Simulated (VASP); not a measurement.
# HfC2 (Cmcm) in VASP: single point with PBE

Aim: the single point of HfC2 with PBE.

Everything below comes from runs of VASP 6.6.1. Logs are shortened: lines on timing, memory, paths and dates and some standing lists are left out, and cuts for length are marked.

### Step 1. The cell of the first run

It takes space group Cmcm (No. 63, orthorhombic). Conventional cell: a = 3.123 Å, b = 13.140 Å, c = 2.895 Å, α = 90.00°, β = 90.00°, γ = 90.00°. Hf (site symmetry m2m) has 10 C at 2.29 to 2.49 Å and 2 Hf at 2.89 Å within 3.0 Å. C (site symmetry m2m) has 6 C at 2.13 to 2.89 Å and 4 Hf at 2.29 to 2.34 Å within 2.9 Å. C (site symmetry m2m) has 2 C at 1.67 Å within 2.2 Å.

### Step 2. Single point, PBE

INCAR

```
  ALGO = Normal
  EDIFF = 1E-7
  ENCUT = 520
  GGA = PE
  ISIF = 2
  ISMEAR = 0
  LASPH = T
  LCHARG = F
  LREAL = F
  LWAVE = F
  NBANDS = 27
  NELM = 100
  PREC = Accurate
  SIGMA = 0.1
```

KPOINTS

```
k-points
0
Gamma
  12 12 12
```

POSCAR

```
HfC2
1.0
    1.5615462799     -6.5697920539      0.0000000000
    1.5615462799      6.5697920539      0.0000000000
    0.0000000000      0.0000000000      2.8945978618
Hf C
2 4
Direct
    0.8839770764      0.1160229236      0.7500000000
    0.1160229236      0.8839770764      0.2500000000
    0.2515502899      0.7484497101      0.7500000000
    0.7484497101      0.2515502899      0.2500000000
    0.5316560309      0.4683439691      0.7500000000
    0.4683439691      0.5316560309      0.2500000000
```

Potentials or basis: VASP PAW PBE potentials, release 64 (Hf_pv, C).

Started as:

```console
$ cat potpaw_PBE.64/Hf_pv/POTCAR potpaw_PBE.64/C/POTCAR > POTCAR
$ mpirun -np 1 vasp_std > vasp.out
```

OUTCAR:

```text
EDIFF = 1E-7
   ENCUT = 520
   GGA = PE
   ISIF = 2
   ISMEAR = 0
   LASPH = T
   LREAL = F
   NELM = 100
   PREC = Accurate

 ion  position               nearest neighbor table
   1  0.884  0.116  0.750-   4 2.29   4 2.29   3 2.34   3 2.34   6 2.40   6 2.40   6 2.40   6 2.40
                             5 2.49   5 2.49   2 3.38   2 3.38
   2  0.116  0.884  0.250-   3 2.29   3 2.29   4 2.34   4 2.34   5 2.40   5 2.40   5 2.40   5 2.40
                             6 2.49   6 2.49   1 3.38   1 3.38
   3  0.252  0.748  0.750-   2 2.29   2 2.29   1 2.34   1 2.34
   4  0.748  0.252  0.250-   1 2.29   1 2.29   2 2.34   2 2.34
   5  0.532  0.468  0.750-   6 1.67   6 1.67   2 2.40   2 2.40   2 2.40   2 2.40   1 2.49   1 2.49

   6  0.468  0.532  0.250-   5 1.67   5 1.67   1 2.40   1 2.40   1 2.40   1 2.40   2 2.49   2 2.49

  LATTYP: Found a base centered orthorhombic cell.
 ALAT       =     3.1230925598
 B/A-ratio  =     4.2072349302
 C/A-ratio  =     0.9268370394

  Lattice vectors:

 A1 = (   1.5615462799,  -6.5697920539,   0.0000000000)
 A2 = (   1.5615462799,   6.5697920539,   0.0000000000)
 A3 = (   0.0000000000,   0.0000000000,   2.8945978618)

Analysis of symmetry for initial positions (statically):
=====================================================================
 Subroutine PRICEL returns:
 Original cell was already a primitive cell.

 Routine SETGRP: Setting up the symmetry group for a
 base centered orthorhombic supercell.

 Subroutine GETGRP returns: Found  8 space group operations
 (whereof  4 operations were pure point group operations)
 out of a pool of  8 trial point group operations.

The static configuration has the point symmetry C_2h.
 The point group associated with its full space group is D_2h.

Analysis of symmetry for dynamics (positions and initial velocities):
=====================================================================
 Subroutine PRICEL returns:
 Original cell was already a primitive cell.

 Routine SETGRP: Setting up the symmetry group for a
 base centered orthorhombic supercell.

 Subroutine GETGRP returns: Found  8 space group operations
 (whereof  4 operations were pure point group operations)
 out of a pool of  8 trial point group operations.

The dynamic configuration has the point symmetry C_2h.
 The point group associated with its full space group is D_2h.

 Subroutine INISYM returns: Found  8 space group operations
 (whereof  4 operations are pure point group operations),
 and found     1 'primitive' translations

----------------------------------------------------------------------------------------
[... 101 lines left out ...]
   EDIFF  = 0.1E-06   stopping-criterion for ELM
   LREAL  =      F    real-space projection
   EDIFFG = 0.1E-05   stopping-criterion for IOM
   NSW    =      0    number of steps for IOM
   IBRION =     -1    ionic relax: 0-MD 1-quasi-New 2-CG
   NFREE  =      0    steps in history (QN), initial steepest desc. (CG)
   ISIF   =      2    stress and relaxation
   ISYM   =      2    0-nonsym 1-usesym 2-fastsym
   POTIM  = 0.5000    time-step for ionic-motion
   TEBEG  =    0.0;   TEEND  =   0.0 temperature during run
   PSTRESS=    0.0 pullay stress
   NELECT =      36.0000    total number of electrons
   NUPDOWN=      -1.0000    fix difference up-down
   EMIN   =  10.00;   EMAX   =-10.00  energy-range for DOS
   EFERMI =   0.00;   METHOD = LEGACY
   ISMEAR =     0;   SIGMA  =   0.10  broadening in eV -4-tet -1-fermi 0-gaus
   EFERMI_NEDOS =   21; number of points for ismear=-14 and -15
   IALGO  =     38    algorithm
   IMIX   =      4    mixing-type and parameters
     AMIX     =   0.40;   BMIX     =  1.00
     AMIX_MAG =   1.60;   BMIX_MAG =  1.00
  volume/ion in A,a.u.               =       9.90        66.80
  Fermi-wavevector in a.u.,A,eV,Ry     =   1.385482  2.618181 26.117189  1.919559
  Thomas-Fermi vector in A             =   2.509888
   LORBIT       =      0    0 simple, 1 ext, 2 COOP (PROOUT), +10 PAW based schemes
   GGA     = PE    functional components
   LHFCALC =     F    Hartree Fock is set to
   AEXX    =    0.0000 exact exchange contribution
   IVDW    =     0    specifies the selected vdW correction
   LEPSILON=     F    determine dielectric tensor
   LRPA    =     F    only Hartree local field effects (RPA)
 non-spin polarized calculation
 Gauss-broadening in eV      SIGMA  =   0.10
  energy-cutoff  :      520.00
  volume of cell :       59.39
 maximum number of plane-waves:      1623
   NGX = 25   NGY = 25   NGZ = 11

 number of electron      36.0000001 magnetization

 Free energy of the ion-electron system (eV)
  ---------------------------------------------------
  ext. energy  EPLUGINS =         0.00000000
  ---------------------------------------------------
  free energy    TOTEN  =       -54.61448380 eV

  energy without entropy =      -54.60725274  energy(sigma->0) =      -54.61086827

 E-fermi :   7.7938     XC(G=0): -12.7626

 val. band max:        7.7933659940   @ k =   0.4167   0.4167   0.2500
 cond. band min:       7.7994894221   @ k =  -0.1667   0.1667   0.1667
 fundamental gap:      0.0061234281
 Fermi energy:         7.7937577739

 k-point     1 :       0.0000    0.0000    0.0000
  band No.  band energies     occupation
      1     -23.1030      2.00000
      2     -22.7203      2.00000
      3     -22.5944      2.00000
      4     -22.5655      2.00000
      5     -22.2372      2.00000
      6     -22.1937      2.00000
[... 709 lines left out ...]
     26      13.2379      0.00000
     27      13.5755      0.00000

 [... further k-points ...]
[... 5 lines left out ...]
  --------------------------------------------------------------------------------------
  -------------------------------------------------------------------------------------
  Total       -0.4018551     -0.3319439     -0.3539844      0.0000000      0.0000000      0.0000000
  in kB      -10.8406500     -8.9546899     -9.5492661      0.0000000      0.0000000      0.0000000
  external PRESSURE =      -9.7815353 kB  Pullay stress =       0.0000000 kB

 VOLUME and BASIS-vectors are now :
 -----------------------------------------------------------------------------
  energy-cutoff  :      520.00
  volume of cell :       59.39
      direct lattice vectors                 reciprocal lattice vectors
     1.561546280 -6.569792054  0.000000000     0.320195441 -0.076105910  0.000000000
     1.561546280  6.569792054  0.000000000     0.320195441  0.076105910  0.000000000
     0.000000000  0.000000000  2.894597862     0.000000000  0.000000000  0.345471132

 POSITION                                       TOTAL-FORCE (eV/Angst)
 -----------------------------------------------------------------------------------
      1.56155     -5.04530      2.17095         0.000000     -0.017825      0.000000
      1.56155      5.04530      0.72365         0.000000      0.017825      0.000000
      1.56155      3.26453      2.17095         0.000000      0.003575      0.000000
      1.56155     -3.26453      0.72365         0.000000     -0.003575      0.000000
      1.56155     -0.41595      2.17095         0.000000     -0.006995      0.000000
      1.56155      0.41595      0.72365         0.000000      0.006995     -0.000000
 -----------------------------------------------------------------------------------
    total drift:                                0.000000     -0.000000      0.000000

  FREE ENERGIE OF THE ION-ELECTRON SYSTEM (eV)
  ---------------------------------------------------
  free  energy   TOTEN  =       -54.6144837985 eV

  energy  without entropy=      -54.6072527397  energy(sigma->0) =      -54.61086827
```

stdout:

```text
POSCAR found type information on POSCAR HfC
 POSCAR found :  2 types and       6 ions
 scaLAPACK will be used
 LDA part: xc-table for (Slater+PW92), standard interpolation
 POSCAR, INCAR and KPOINTS ok, starting setup
 FFT: planning ... GRIDC
 FFT: planning ... GRID_SOFT
 FFT: planning ... GRID
 WAVECAR not read
 entering main loop
```

Wall time 12 min (1 thread of Intel Xeon Platinum 8259CL at 2.50GHz (Skylake/Cascade Lake), shared host); peak memory 0.53 GiB.

What came out:

| Item | Value |
| --- | --- |
| Free energy | -54.6145 eV |
| Pressure | -1.0 GPa |
| Largest force | 0.018 eV/Å |
| Band gap on the k mesh | zero (bands 18 and 19 overlap by 1.72 eV) |

Forces in eV/Å, atoms in the order of the input:
```
Hf   0.000 -0.018  0.000
Hf   0.000  0.018  0.000
C    0.000  0.004  0.000
C    0.000 -0.004  0.000
C    0.000 -0.007  0.000
C    0.000  0.007  0.000
```

Stress tensor (GPa, compression positive):
```
-1.08  0.00  0.00
 0.00 -0.90  0.00
 0.00  0.00 -0.95
```

Levels at points of the mesh, in eV from the Fermi level:
```
           k point  band 15  band 16  band 17  band 18  band 19  band 20  band 21  band 22
(0.00, 0.00, 0.00)    -3.65    -3.22    -2.86    -1.23     2.25     2.32     2.95     3.10
(0.50, 0.00, 0.00)    -2.21    -0.76    -0.52    -0.49    -0.20     0.95     1.75     2.01
(0.50, 0.50, 0.00)    -3.57    -2.93    -2.13     0.06     0.98     1.82     2.83     3.43
(0.00, 0.00, 0.50)    -2.92    -2.92    -0.76    -0.76    -0.44    -0.44     2.49     2.49
(0.50, 0.00, 0.50)    -4.92    -4.92    -2.33    -2.33     3.69     3.69     5.85     5.85
(0.50, 0.50, 0.50)    -3.11    -3.11    -1.17    -1.17    -0.47    -0.47     3.36     3.36
```

Caveat: spin-orbit coupling is left out, which moves the levels of the heavy elements.
